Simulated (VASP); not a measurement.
# AlVP2O8 (a cell with a defect) in VASP: notebook

Runs on AlVP2O8 (a cell with a defect). Level: PBE. Tasks: single point.

Program: VASP 6.6.1. These are calculated values, not measurements. Logs are shortened: lines on timing, memory, paths and dates and some standing lists are left out, and cuts for length are marked.

## Step 1: The cell of the first run

The cell holds a defect, 12 atoms: a = 5.098 Å, b = 5.098 Å, c = 8.344 Å, α = 90.00°, β = 90.00°, γ = 120.00°.

## Step 2: Single point, PBE, collinear spin, ferromagnetic start

Input file INCAR:

```
SYSTEM = AlVP2O8
PREC = Accurate
ENCUT = 520
EDIFF = 1E-6
ISMEAR = -1
SIGMA = 0.02
LREAL = .FALSE.
LASPH = .TRUE.
NELM = 150
ALGO = Normal
ISIF = 2
LWAVE = .FALSE.
LCHARG = .TRUE.
ISPIN = 2
MAGMOM = 0 2 0 0 0 0 0 0 0 0 0 0
LORBIT = 11
LMAXMIX = 4
GGA = PE
LELF = .TRUE.
LVHAR = .TRUE.
NBANDS = 53
```

Input file KPOINTS:

```
regular mesh
0
G
  3 3 2
  0 0 0
```

Input file POSCAR:

```
AlVP2O8
1.0
    5.0975995200      0.0000000000      0.0000000000
   -2.5487997600      4.4146506900      0.0000000000
    0.0000000000      0.0000000000      8.3441000000
Al V P O
1 1 2 8
Direct
    0.3466246700      0.6651781200      0.0628875200
    0.6812425700      0.3357382500      0.5627048400
    0.3391460300      0.6630227600      0.4343436100
    0.6642699000      0.3196269600      0.9383152000
    0.3195981800      0.6606853600      0.2590448000
    0.6721659600      0.3367566500      0.7553585500
    0.5090276600      0.4979240700      0.9988485700
    0.0372491000      0.5242040000      0.5004283100
    0.5006361700      0.0213215000      0.0060266300
    0.5019396100      0.5167830900      0.4938806300
    0.9842121300      0.4915399200      0.9960906900
    0.4971794100      0.9918246300      0.4853673800
```

Potentials or basis: VASP PAW PBE potentials, release 64 (Al, V_sv, P, O).

The run is started by

```sh
$ cat potpaw_PBE.64/Al/POTCAR potpaw_PBE.64/V_sv/POTCAR potpaw_PBE.64/P/POTCAR potpaw_PBE.64/O/POTCAR > POTCAR
$ mpirun -np 1 vasp_std > vasp.out
```

OUTCAR:

```text
SYSTEM = AlVP2O8
   PREC = Accurate
   ENCUT = 520
   EDIFF = 1E-6
   ISMEAR = -1
   LREAL = .FALSE.
   LASPH = .TRUE.
   NELM = 150
   ISIF = 2
   ISPIN = 2
   LORBIT = 11
   GGA = PE

 ion  position               nearest neighbor table
   1  0.347  0.665  0.063-   7 1.55   5 1.64   9 1.65  11 1.69   4 3.07   3 3.10   4 3.11
   2  0.681  0.336  0.563-   6 1.61  12 1.65   8 1.66  10 1.69
   3  0.339  0.663  0.434-   8 1.44  10 1.45   5 1.47  12 1.51   1 3.10
   4  0.664  0.320  0.938-   9 1.43  11 1.49   6 1.53   7 1.56   1 3.07   1 3.11
   5  0.320  0.661  0.259-   3 1.47   1 1.64
   6  0.672  0.337  0.755-   4 1.53   2 1.61
   7  0.509  0.498  0.999-   1 1.55   4 1.56
   8  0.037  0.524  0.500-   3 1.44   2 1.66
   9  0.501  0.021  0.006-   4 1.43   1 1.65
  10  0.502  0.517  0.494-   3 1.45   2 1.69
  11  0.984  0.492  0.996-   4 1.49   1 1.69
  12  0.497  0.992  0.485-   3 1.51   2 1.65

  LATTYP: Found a hexagonal cell.
 ALAT       =     5.0975995200
 C/A-ratio  =     1.6368684843

  Lattice vectors:

 A1 = (   5.0975995200,   0.0000000000,   0.0000000000)
 A2 = (  -2.5487997600,   4.4146506900,   0.0000000000)
 A3 = (   0.0000000000,   0.0000000000,   8.3441000000)

Analysis of symmetry for initial positions (statically):
=====================================================================
 Subroutine PRICEL returns:
 Original cell was already a primitive cell.

 Routine SETGRP: Setting up the symmetry group for a
 hexagonal supercell.

 Subroutine GETGRP returns: Found  1 space group operations
 (whereof  1 operations were pure point group operations)
 out of a pool of 24 trial point group operations.

The static configuration has the point symmetry C_1 .

Analysis of symmetry for dynamics (positions and initial velocities):
=====================================================================
 Subroutine PRICEL returns:
 Original cell was already a primitive cell.

 Routine SETGRP: Setting up the symmetry group for a
 hexagonal supercell.

 Subroutine GETGRP returns: Found  1 space group operations
 (whereof  1 operations were pure point group operations)
 out of a pool of 24 trial point group operations.

The dynamic configuration has the point symmetry C_1 .

Analysis of structural, dynamic, and magnetic symmetry:
=====================================================================
 Subroutine PRICEL returns:
 Original cell was already a primitive cell.

 Routine SETGRP: Setting up the symmetry group for a
 hexagonal supercell.
[... 168 lines left out ...]
  band No.  band energies     occupation
      1     -61.2612      1.00000
      2     -35.6720      1.00000
      3     -35.5054      1.00000
      4     -35.3624      1.00000
      5     -21.4183      1.00000
      6     -21.2022      1.00000
[... 509 lines left out ...]
     48      10.1261      0.00000
     49      10.7612      0.00000
 Fermi energy:         5.0805682993

 spin component 2

 k-point     1 :       0.0000    0.0000    0.0000
  band No.  band energies     occupation
      1     -59.6096      1.00000
      2     -34.1835      1.00000
      3     -33.9571      1.00000
      4     -33.6702      1.00000
      5     -21.3833      1.00000
      6     -21.1240      1.00000
[... 509 lines left out ...]
     48      10.2721      0.00000
     49      10.8730      0.00000
 [bands above 49 left out]

------------------------ aborting loop because EDIFF is reached ----------------------------------------

  FORCE on cell =-STRESS in cart. coord.  units (eV):
  Direction    XX          YY          ZZ          XY          YZ          ZX
  --------------------------------------------------------------------------------------
  -------------------------------------------------------------------------------------
  Total       38.3861232     38.9046127     40.0710331      0.5819123     -1.6855801     -2.5156589
  in kB      327.5241104    331.9480484    341.9003640      4.9650835    -14.3819711    -21.4644997
  external PRESSURE =     333.7908409 kB  Pullay stress =       0.0000000 kB

 VOLUME and BASIS-vectors are now :
 -----------------------------------------------------------------------------
  energy-cutoff  :      520.00
  volume of cell :      187.78
      direct lattice vectors                 reciprocal lattice vectors
     5.097599520  0.000000000  0.000000000     0.196170765  0.113259244  0.000000000
    -2.548799760  4.414650690  0.000000000     0.000000000  0.226518488  0.000000000
     0.000000000  0.000000000  8.344100000     0.000000000  0.000000000  0.119845160

 POSITION                                       TOTAL-FORCE (eV/Angst)
 -----------------------------------------------------------------------------------
      0.07155      2.93653      0.52474        -3.745792      0.489581      0.882460
      2.61697      1.48217      4.69527        -0.598560      0.045390     -2.741523
      0.03892      2.92701      3.62421         0.500925      2.861901     -0.310687
      2.57152      1.41104      7.82940        -1.145909      5.033811     -1.061382
     -0.05477      2.91670      2.16150         0.024336     -0.270404     -1.055172
      2.56811      1.48666      6.30279        -0.418328     -0.549969      9.725695
      1.32571      2.19816      8.33449         5.182237     -3.043091     -2.454467
     -1.14621      2.31418      4.17562         1.790384      1.202100     -0.231141
      2.49770      0.09413      0.05029        -0.194925     -1.817773      0.466320
      1.24151      2.28142      4.12099        -1.536664      1.119389     -0.870275
      3.76428      2.16998      8.31148         0.125279     -0.146351     -0.088171
      0.00646      4.37856      4.04995         0.017017     -4.924583     -2.261657
 -----------------------------------------------------------------------------------
    total drift:                                0.000818      0.000321      0.000601

  FREE ENERGIE OF THE ION-ELECTRON SYSTEM (eV)
  ---------------------------------------------------
  free  energy   TOTEN  =       -86.9387886872 eV

  energy  without entropy=      -86.9387393607  energy(sigma->0) =      -86.93876402

 total charge

# of ion       s       p       d       tot
------------------------------------------
    1        0.379   0.577   0.000   0.956
    2        2.396   6.508   3.759  12.663
    3        0.931   1.694   0.000   2.625
    4        0.908   1.594   0.000   2.502
    5        1.566   3.800   0.000   5.366
    6        1.580   3.720   0.000   5.300
    7        1.562   3.767   0.000   5.329
    8        1.584   3.790   0.000   5.374
    9        1.572   3.814   0.000   5.386
   10        1.578   3.763   0.000   5.340
   11        1.558   3.752   0.000   5.310
   12        1.576   3.729   0.000   5.305
--------------------------------------------------
tot         17.190  40.507   3.759  61.456

 magnetization (x)

# of ion       s       p       d       tot
------------------------------------------
    1        0.000   0.001   0.000   0.001
    2        0.011   0.013   1.613   1.637
    3        0.001   0.019   0.000   0.021
    4        0.001   0.009   0.000   0.010
    5        0.001   0.007   0.000   0.008
    6       -0.002   0.011   0.000   0.009
    7        0.001   0.003   0.000   0.004
    8       -0.001   0.018   0.000   0.017
    9        0.001   0.003   0.000   0.004
   10       -0.001   0.017   0.000   0.016
   11        0.001   0.003   0.000   0.004
   12       -0.001   0.022   0.000   0.021
--------------------------------------------------
tot          0.010   0.128   1.613   1.751
```

OSZICAR:

```text
N       E                     dE             d eps       ncg     rms          rms(c)
DAV:   1     0.639250938464E+03    0.63925E+03   -0.40310E+04  2320   0.130E+03
DAV:   2    -0.519349911146E+02   -0.69119E+03   -0.67037E+03  2529   0.346E+02
DAV:   3    -0.102287555942E+03   -0.50353E+02   -0.50000E+02  2512   0.103E+02
DAV:   4    -0.103029131617E+03   -0.74158E+00   -0.73895E+00  2728   0.133E+01
DAV:   5    -0.103039898222E+03   -0.10767E-01   -0.10756E-01  2632   0.158E+00    0.703E+01
DAV:   6    -0.870745245548E+02    0.15965E+02   -0.58386E+01  2556   0.435E+01    0.316E+01
DAV:   7    -0.870258817909E+02    0.48643E-01   -0.84637E+00  2563   0.208E+01    0.214E+01
DAV:   8    -0.869359877456E+02    0.89894E-01   -0.54775E-01  2552   0.618E+00    0.828E+00
DAV:   9    -0.869242214664E+02    0.11766E-01   -0.14090E-01  2624   0.211E+00    0.428E+00
DAV:  10    -0.869343317546E+02   -0.10110E-01   -0.21911E-02  2339   0.102E+00    0.205E+00
DAV:  11    -0.869377562973E+02   -0.34245E-02   -0.12599E-02  2280   0.905E-01    0.339E-01
DAV:  12    -0.869384897835E+02   -0.73349E-03   -0.18500E-03  2499   0.260E-01    0.135E-01
DAV:  13    -0.869387402482E+02   -0.25046E-03   -0.29401E-04  2305   0.112E-01    0.638E-02
DAV:  14    -0.869388020050E+02   -0.61757E-04   -0.12229E-04  2270   0.701E-02    0.479E-02
DAV:  15    -0.869387948239E+02    0.71811E-05   -0.23112E-05  2376   0.330E-02    0.298E-02
DAV:  16    -0.869387904697E+02    0.43542E-05   -0.83525E-06  2350   0.192E-02    0.101E-02
DAV:  17    -0.869387892603E+02    0.12094E-05   -0.14264E-06  1920   0.872E-03    0.407E-03
DAV:  18    -0.869387886872E+02    0.57306E-06   -0.85974E-07  1788   0.783E-03
   1 F= -.86938789E+02 E0= -.86938764E+02  d E =-.493265E-04  mag=     2.0000
```

Wall time 4.5 min (1 thread of Intel Xeon Platinum 8488C (Sapphire Rapids), shared host); peak memory 0.46 GiB.

Results:

```
Free energy                                           : -86.9388 eV
Pressure                                              : 33.4 GPa
Largest force                                         : 9.750 eV/Å
Band gap on the k mesh                                : 0.27 eV
Net moment                                            : 2.00 μB per cell
Site moments                                          : Al +0.00; V +1.64; P +0.02, +0.01; O +0.01, +0.00, +0.02 (each value once) μB
Valence electrons inside the program's atomic spheres : Al 0.96; V 12.66; P 2.62, 2.50; O 5.37, 5.30, 5.33, 5.39, 5.34, 5.31 (each value once)
```

Forces in eV/Å, atoms in the order of the input:
```
Al  -3.746  0.490  0.882
V   -0.599  0.045 -2.742
P    0.501  2.862 -0.311
P   -1.146  5.034 -1.061
O    0.024 -0.270 -1.055
O   -0.418 -0.550  9.726
O    5.182 -3.043 -2.454
O    1.790  1.202 -0.231
O   -0.195 -1.818  0.466
O   -1.537  1.119 -0.870
O    0.125 -0.146 -0.088
O    0.017 -4.925 -2.262
```

Stress tensor (GPa, compression positive):
```
32.75  0.50 -2.15
 0.50 33.19 -1.44
-2.15 -1.44 34.19
```

Levels at points of the mesh, in eV from the valence-band top:
Spin up:
```
           k point  band 36  band 37  band 38  band 39  band 40  band 41
(0.00, 0.00, 0.00)    -5.35    -0.49    -0.38     0.27     1.01     1.86
(0.00, 0.00, 0.50)    -5.37    -0.49    -0.36     0.75     0.96     1.26
```
Spin down:
```
           k point  band 33  band 34  band 35  band 36  band 37  band 38  band 39  band 40
(0.00, 0.00, 0.00)    -5.47    -5.43    -5.35    -5.28     0.29     1.52     1.55     1.64
(0.00, 0.00, 0.50)    -5.80    -5.71    -5.40    -5.28     0.89     1.08     1.53     1.62
```

Caveat: the k points lie up to 0.47 Å⁻¹ apart.

## Step 3: Single point, PBE, collinear spin, ferromagnetic start

Input file INCAR:

```
SYSTEM = AlVP2O8
PREC = Accurate
ENCUT = 520
EDIFF = 1E-6
ISMEAR = -1
SIGMA = 0.02
LREAL = .FALSE.
LASPH = .TRUE.
NELM = 150
ALGO = Normal
ISIF = 2
LWAVE = .FALSE.
LCHARG = .FALSE.
ISPIN = 2
MAGMOM = 0 0.2 0 0 0 0 0 0 0 0 0 0
LORBIT = 11
LMAXMIX = 4
GGA = PE
NBANDS = 53
```

Input file KPOINTS:

```
Automatic mesh
0
G
  3 3 2
  0 0 0
```

POSCAR is that of step 2.

Potentials or basis: VASP PAW PBE potentials, release 64 (Al, V_sv, P, O).

The run is started by

```sh
$ cat potpaw_PBE.64/Al/POTCAR potpaw_PBE.64/V_sv/POTCAR potpaw_PBE.64/P/POTCAR potpaw_PBE.64/O/POTCAR > POTCAR
$ mpirun -np 1 vasp_std > vasp.out
```

Wall time 4.9 min (1 thread of Intel Xeon Platinum 8488C (Sapphire Rapids), shared host); peak memory 0.47 GiB.

Results (log left out):

```yaml
Free_energy: -86.9388 eV
Pressure: 33.4 GPa
Largest_force: 9.751 eV/Å
Band_gap_on_the_k_mesh: 0.27 eV
Net_moment: 2.00 μB per cell
Site_moments: Al +0.00; V +1.64; P +0.02, +0.01; O +0.01, +0.00, +0.02 (each value once) μB
Valence_electrons_inside_the_program's_atomic_spheres: Al 0.96; V 12.66; P 2.62, 2.50; O 5.37, 5.30, 5.33, 5.39, 5.34, 5.31 (each value once)
```

Forces in eV/Å, atoms in the order of the input:
```
Al  -3.746  0.490  0.883
V   -0.599  0.045 -2.742
P    0.501  2.862 -0.311
P   -1.146  5.034 -1.062
O    0.024 -0.270 -1.055
O   -0.418 -0.550  9.727
O    5.182 -3.043 -2.454
O    1.790  1.202 -0.231
O   -0.195 -1.817  0.466
O   -1.537  1.119 -0.870
O    0.125 -0.147 -0.088
O    0.017 -4.925 -2.262
```

Stress tensor (GPa, compression positive):
```
32.76  0.50 -2.15
 0.50 33.20 -1.44
-2.15 -1.44 34.19
```

Levels at points of the mesh, in eV from the valence-band top:
Spin up:
| k point | band 34 | band 35 | band 36 | band 37 | band 38 | band 39 | band 40 | band 41 | band 42 | band 43 |
| --- | --- | --- | --- | --- | --- | --- | --- | --- | --- | --- |
| (0.00, 0.00, 0.00) | -5.46 | -5.38 | -5.35 | -0.49 | -0.38 | 0.27 | 1.01 | 1.86 | 1.90 | 2.74 |
| (0.00, 0.00, 0.50) | -5.80 | -5.41 | -5.37 | -0.49 | -0.36 | 0.75 | 0.96 | 1.26 | 1.88 | 1.94 |
Spin down:
```tsv
k point	band 33	band 34	band 35	band 36	band 37	band 38	band 39	band 40
(0.00, 0.00, 0.00)	-5.47	-5.43	-5.35	-5.28	0.29	1.52	1.55	1.64
(0.00, 0.00, 0.50)	-5.80	-5.71	-5.40	-5.28	0.89	1.08	1.53	1.62
```

Caveat: the k points lie up to 0.47 Å⁻¹ apart.
